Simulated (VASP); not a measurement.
# SnS2 (P-3m1) in VASP: further runs

The runs below take SnS2 through single point, relaxation of the atoms, with PBE.

Program: VASP 6.6.1. These are calculated values, not measurements. Logs are shortened: lines on timing, memory, paths and dates and some standing lists are left out, and cuts for length are marked.

## (1) The cell of the first run

Symmetry: P-3m1, No. 164, trigonal system. The conventional cell has a = 3.639 Å, b = 3.639 Å, c = 5.868 Å, α = 90.00°, β = 90.00°, γ = 120.00°. Sn (site symmetry -3m) has 6 S at 2.57 Å within 3.4 Å. Within 3.4 Å of S (site symmetry 3m) lie 3 Sn at 2.57 Å.

## (2) Single point, PBE

Input file INCAR:

```
PREC = Accurate ; ENCUT = 500
EDIFF = 1E-6 ; ISMEAR = 0
SIGMA = 0.01 ; LREAL = F
LASPH = T ; NELM = 120
ALGO = Normal ; ISIF = 2
LWAVE = F ; LCHARG = F
GGA = PE ; NBANDS = 20
GGA_COMPAT = F
```

Input file KPOINTS:

```
regular mesh
0
Gamma
  5 5 3
```

Input file POSCAR:

```
SnS2
1.0
    3.6390020528      0.0000000000      0.0000000000
   -1.8195010264      3.1514682222      0.0000000000
    0.0000000000      0.0000000000      5.8680000000
Sn S
1 2
Direct
    0.0000000000      0.0000000000      0.0000000000
    0.3333333333      0.6666666667      0.2531257003
    0.6666666667      0.3333333333      0.7468742997
```

Potentials or basis: VASP PAW PBE potentials, release 64 (Sn_d, S).

Launch:

```console
> cat potpaw_PBE.64/Sn_d/POTCAR potpaw_PBE.64/S/POTCAR > POTCAR
> mpirun -np 1 vasp_std > vasp.out
```

OUTCAR:

```text
PREC = Accurate
   ENCUT = 500
   EDIFF = 1E-6
   ISMEAR = 0
   LREAL = F
   LASPH = T
   NELM = 120
   ISIF = 2
   GGA = PE

 ion  position               nearest neighbor table
   1  0.000  0.000  0.000-   2 2.57   3 2.57   2 2.57   3 2.57   2 2.57   3 2.57
   2  0.333  0.667  0.253-   1 2.57   1 2.57   1 2.57
   3  0.667  0.333  0.747-   1 2.57   1 2.57   1 2.57

  LATTYP: Found a hexagonal cell.
 ALAT       =     3.6390020528
 C/A-ratio  =     1.6125300054

  Lattice vectors:

 A1 = (   3.6390020528,   0.0000000000,   0.0000000000)
 A2 = (  -1.8195010264,   3.1514682222,   0.0000000000)
 A3 = (   0.0000000000,   0.0000000000,   5.8680000000)

Analysis of symmetry for initial positions (statically):
=====================================================================
 Subroutine PRICEL returns:
 Original cell was already a primitive cell.

 Routine SETGRP: Setting up the symmetry group for a
 hexagonal supercell.

 Subroutine GETGRP returns: Found 12 space group operations
 (whereof 12 operations were pure point group operations)
 out of a pool of 24 trial point group operations.

The static configuration has the point symmetry D_3d.

Analysis of symmetry for dynamics (positions and initial velocities):
=====================================================================
 Subroutine PRICEL returns:
 Original cell was already a primitive cell.

 Routine SETGRP: Setting up the symmetry group for a
 hexagonal supercell.

 Subroutine GETGRP returns: Found 12 space group operations
 (whereof 12 operations were pure point group operations)
 out of a pool of 24 trial point group operations.

The dynamic configuration has the point symmetry D_3d.

 Subroutine INISYM returns: Found 12 space group operations
 (whereof 12 operations are pure point group operations),
 and found     1 'primitive' translations

----------------------------------------------------------------------------------------

                                     Primitive cell

  volume of cell :      67.2954

  direct lattice vectors                    reciprocal lattice vectors
     3.639002053  0.000000000  0.000000000     0.274800614  0.158656209  0.000000000
    -1.819501026  3.151468222  0.000000000     0.000000000  0.317312417  0.000000000
     0.000000000  0.000000000  5.868000000     0.000000000  0.000000000  0.170415815

  length of vectors
     3.639002053  3.639002053  5.868000000     0.317312417  0.317312417  0.170415815

  position of ions in fractional coordinates (direct lattice)
     0.000000000  0.000000000  0.000000000
     0.333333333  0.666666667  0.253125700
     0.666666667  0.333333333  0.746874300

  ion indices of the primitive-cell ions
   primitive index   ion index
                 1           1
                 2           2
                 3           3

----------------------------------------------------------------------------------------

 KPOINTS: regular mesh

Automatic generation of k-mesh.
 Grid dimensions read from file:
 generate k-points for:    5    5    3

 Generating k-lattice:

  Cartesian coordinates                     Fractional coordinates (reciprocal lattice)
     0.054960123  0.031731242  0.000000000     0.200000000  0.000000000  0.000000000
     0.000000000  0.063462483  0.000000000     0.000000000  0.200000000  0.000000000
     0.000000000  0.000000000  0.056805272     0.000000000  0.000000000  0.333333333

  Length of vectors
     0.063462483  0.063462483  0.056805272

  Shift w.r.t. Gamma in fractional coordinates (k-lattice)
     0.000000000  0.000000000  0.000000000

 Subroutine IBZKPT returns following result:
 ===========================================

 Found     12 irreducible k-points:

 Following reciprocal coordinates:
            Coordinates               Weight
  0.000000  0.000000  0.000000      1.000000
  0.200000  0.000000  0.000000      6.000000
  0.400000  0.000000  0.000000      6.000000
  0.200000  0.200000  0.000000      6.000000
  0.400000  0.200000  0.000000      6.000000
  0.000000  0.000000  0.333333      2.000000
  0.200000  0.000000  0.333333      6.000000
  0.000000  0.200000  0.333333      6.000000
  0.400000  0.000000  0.333333      6.000000
  0.000000  0.400000  0.333333      6.000000
  0.200000  0.200000  0.333333     12.000000
  0.400000  0.200000  0.333333     12.000000
   k-points           NKPTS =     12   k-points in BZ     NKDIM =     12   number of bands    NBANDS=     20
   number of dos      NEDOS =    301   number of ions     NIONS =      3
   total plane-waves  NPLWV =  37632
   dimension x,y,z NGX =    28 NGY =   28 NGZ =   48
   dimension x,y,z NGXF=    56 NGYF=   56 NGZF=   96
   ions per type =               1   2
   NGX,Y,Z   is equivalent  to a cutoff of  12.79, 12.79, 13.60 a.u.
   NGXF,Y,Z  is equivalent  to a cutoff of  25.58, 25.58, 27.20 a.u.
 SYSTEM =  unknown system
   PREC   = accura    normal or accurate (medium, high low for compatibility)
   ISTART =      0    job   : 0-new  1-cont  2-samecut
   ICHARG =      2    charge: 1-file 2-atom 10-const
   ISPIN  =      1    spin polarized calculation?
   LNONCOLLINEAR =      F non collinear calculations
   LSORBIT =      F    spin-orbit coupling
   LASPH  =      T    aspherical Exc in radial PAW
   ENCUT  =  500.0 eV  36.75 Ry    6.06 a.u.   6.63  6.63 10.70*2*pi/ulx,y,z
   NELM   =    120;   NELMIN=  2; NELMDL= -5     # of ELM steps
   EDIFF  = 0.1E-05   stopping-criterion for ELM
   LREAL  =      F    real-space projection
   EDIFFG = 0.1E-04   stopping-criterion for IOM
   NSW    =      0    number of steps for IOM
   IBRION =     -1    ionic relax: 0-MD 1-quasi-New 2-CG
   NFREE  =      0    steps in history (QN), initial steepest desc. (CG)
   ISIF   =      2    stress and relaxation
   ISYM   =      2    0-nonsym 1-usesym 2-fastsym
   POTIM  = 0.5000    time-step for ionic-motion
   TEBEG  =    0.0;   TEEND  =   0.0 temperature during run
   PSTRESS=    0.0 pullay stress
   NELECT =      26.0000    total number of electrons
   NUPDOWN=      -1.0000    fix difference up-down
   EMIN   =  10.00;   EMAX   =-10.00  energy-range for DOS
   EFERMI =   0.00;   METHOD = LEGACY
   ISMEAR =     0;   SIGMA  =   0.01  broadening in eV -4-tet -1-fermi 0-gaus
   EFERMI_NEDOS =   21; number of points for ismear=-14 and -15
   IALGO  =     38    algorithm
   IMIX   =      4    mixing-type and parameters
     AMIX     =   0.40;   BMIX     =  1.00
     AMIX_MAG =   1.60;   BMIX_MAG =  1.00
  volume/ion in A,a.u.               =      22.43       151.38
  Fermi-wavevector in a.u.,A,eV,Ry     =   1.192351  2.253217 19.343419  1.421701
  Thomas-Fermi vector in A             =   2.328391
   LORBIT       =      0    0 simple, 1 ext, 2 COOP (PROOUT), +10 PAW based schemes
   GGA     = PE    functional components
   LHFCALC =     F    Hartree Fock is set to
   AEXX    =    0.0000 exact exchange contribution
   IVDW    =     0    specifies the selected vdW correction
   LEPSILON=     F    determine dielectric tensor
   LRPA    =     F    only Hartree local field effects (RPA)
 non-spin polarized calculation
 Gauss-broadening in eV      SIGMA  =   0.01
  energy-cutoff  :      500.00
  volume of cell :       67.30
 maximum number of plane-waves:      1737
 NGX is ok and might be reduce to    28

 number of electron      26.0000005 magnetization

 Free energy of the ion-electron system (eV)
  ---------------------------------------------------
  ext. energy  EPLUGINS =         0.00000000
  ---------------------------------------------------
  free energy    TOTEN  =       -13.12051601 eV

  energy without entropy =      -13.12051601  energy(sigma->0) =      -13.12051601

 E-fermi :   4.9003     XC(G=0):  -9.6756

 val. band max:        4.7935193081   @ k =   0.0000   0.0000   0.0000
 cond. band min:       6.2304308198   @ k =   0.0000   0.4000   0.3333
 fundamental gap:      1.4369115117
 Fermi energy:         4.9002556798

 k-point     1 :       0.0000    0.0000    0.0000
  band No.  band energies     occupation
      1     -16.1396      2.00000
      2     -16.1396      2.00000
      3     -16.0964      2.00000
      4     -16.0689      2.00000
      5     -16.0689      2.00000
      6      -8.9924      2.00000
[... 12 lines left out ...]
     19      14.4023      0.00000
     20      14.4023      0.00000

 k-point     2 :       0.2000    0.0000    0.0000
  band No.  band energies     occupation
      1     -16.1639      2.00000
      2     -16.1190      2.00000
      3     -16.0871      2.00000
      4     -16.0746      2.00000
      5     -16.0657      2.00000
      6      -8.5494      2.00000
[... 12 lines left out ...]
     19      13.6196      0.00000
     20      14.7828      0.00000

 k-point     3 :       0.4000    0.0000    0.0000
  band No.  band energies     occupation
      1     -16.2100      2.00000
      2     -16.1060      2.00000
      3     -16.1050      2.00000
      4     -16.0431      2.00000
      5     -16.0408      2.00000
      6      -7.4357      2.00000
[... 12 lines left out ...]
     19      14.8796      0.00000
     20      15.6443      0.00000

 k-point     4 :       0.2000    0.2000    0.0000
  band No.  band energies     occupation
      1     -16.1829      2.00000
      2     -16.1215      2.00000
      3     -16.0900      2.00000
      4     -16.0713      2.00000
      5     -16.0411      2.00000
      6      -7.7459      2.00000
[... 153 lines left out ...]
 k-point    11 :       0.2000    0.2000    0.3333
  band No.  band energies     occupation
      1     -16.1831      2.00000
      2     -16.1216      2.00000
      3     -16.0901      2.00000
      4     -16.0712      2.00000
      5     -16.0410      2.00000
      6      -7.6296      2.00000
[... 12 lines left out ...]
     19      13.2216      0.00000
     20      14.4336      0.00000

 k-point    12 :       0.4000    0.2000    0.3333
  band No.  band energies     occupation
      1     -16.1921      2.00000
      2     -16.1300      2.00000
      3     -16.0920      2.00000
      4     -16.0504      2.00000
      5     -16.0406      2.00000
      6      -6.7660      2.00000
[... 12 lines left out ...]
     19      14.3603      0.00000
     20      15.3532      0.00000

------------------------ aborting loop because EDIFF is reached ----------------------------------------

  FORCE on cell =-STRESS in cart. coord.  units (eV):
  Direction    XX          YY          ZZ          XY          YZ          ZX
  --------------------------------------------------------------------------------------
  -------------------------------------------------------------------------------------
  Total        1.6240587      1.6240587      1.0765108      0.0000000      0.0000000     -0.0000000
  in kB       38.6657978     38.6657978     25.6297071      0.0000000      0.0000000     -0.0000000
  external PRESSURE =      34.3204342 kB  Pullay stress =       0.0000000 kB

 VOLUME and BASIS-vectors are now :
 -----------------------------------------------------------------------------
  energy-cutoff  :      500.00
  volume of cell :       67.30
      direct lattice vectors                 reciprocal lattice vectors
     3.639002053  0.000000000  0.000000000     0.274800614  0.158656209  0.000000000
    -1.819501026  3.151468222  0.000000000     0.000000000  0.317312417  0.000000000
     0.000000000  0.000000000  5.868000000     0.000000000  0.000000000  0.170415815

 POSITION                                       TOTAL-FORCE (eV/Angst)
 -----------------------------------------------------------------------------------
      0.00000      0.00000      0.00000         0.000000      0.000000      0.000000
     -0.00000      2.10098      1.48534        -0.000000      0.000000     -0.000703
      1.81950      1.05049      4.38266         0.000000     -0.000000      0.000703
 -----------------------------------------------------------------------------------
    total drift:                                0.000000      0.000000      0.000000

  FREE ENERGIE OF THE ION-ELECTRON SYSTEM (eV)
  ---------------------------------------------------
  free  energy   TOTEN  =       -13.1205160126 eV

  energy  without entropy=      -13.1205160126  energy(sigma->0) =      -13.12051601
```

Wall time 17 s (1 thread of AMD EPYC 7R13 (Zen 3), shared host); peak memory 0.15 GiB.

Results:

```
Free energy            : -13.1205 eV
Pressure               : 3.4 GPa
Band gap on the k mesh : 1.44 eV (least direct gap 1.95 eV)
```

Stress tensor (GPa, compression positive):
```
3.87 0.00 0.00
0.00 3.87 0.00
0.00 0.00 2.56
```

Levels at points of the mesh, in eV from the valence-band top:
```tsv
k point	band 10	band 11	band 12	band 13	band 14	band 15	band 16	band 17
(0.00, 0.00, 0.00)	-0.58	-0.32	-0.32	0.00	1.98	3.73	5.50	5.50
```

Caveat: the cell stands under pressure; spin-orbit coupling is left out, which moves the levels of the heavy elements; this functional lacks dispersion, which binds layers or chains, so the pressure and a relaxed spacing across them are unreliable.

## (3) Single point, PBE

Input file INCAR:

```
SYSTEM = SnS2
PREC = Accurate
ENCUT = 500
EDIFF = 1E-6
ISMEAR = 0
SIGMA = 0.01
LREAL = .FALSE.
LASPH = .TRUE.
NELM = 120
ALGO = Normal
ISIF = 2
LWAVE = .FALSE.
LCHARG = .FALSE.
GGA = PE
NBANDS = 20
GGA_COMPAT = .FALSE.
```

Input file KPOINTS:

```
Automatic mesh
0
G
  5 5 3
  0 0 0
```

Input file POSCAR:

```
SnS2
1.0
    3.6390020528      0.0000000000      0.0000000000
   -1.8195010264      3.1514682222      0.0000000000
    0.0000000000      0.0000000000      5.8680000000
Sn S
1 2
Direct
    0.0000000000      0.0000000000      0.0000000000
    0.3333333333      0.6666666667      0.2531257006
    0.6666666667      0.3333333333      0.7468742994
```

Potentials or basis: VASP PAW PBE potentials, release 64 (Sn_d, S).

Launch:

```console
> cat potpaw_PBE.64/Sn_d/POTCAR potpaw_PBE.64/S/POTCAR > POTCAR
> mpirun -np 1 vasp_std > vasp.out
```

Wall time 18 s (1 thread of AMD EPYC 7R13 (Zen 3), shared host); peak memory 0.15 GiB.

The run converged. Its results:

```
Free energy            : -13.1205 eV
Pressure               : 3.4 GPa
Band gap on the k mesh : 1.44 eV (least direct gap 1.95 eV)
```

Stress tensor (GPa, compression positive):
```
3.87 0.00 0.00
0.00 3.87 0.00
0.00 0.00 2.56
```

Levels at points of the mesh, in eV from the valence-band top:
```csv
k point,band 11,band 12,band 13,band 14,band 15,band 16
"(0.00, 0.00, 0.00)",-0.32,-0.32,0.00,1.98,3.73,5.50
```

Caveat: the cell stands under pressure; spin-orbit coupling is left out, which moves the levels of the heavy elements; this functional lacks dispersion, which binds layers or chains, so the pressure and a relaxed spacing across them are unreliable.

[end of part 1 of 2]
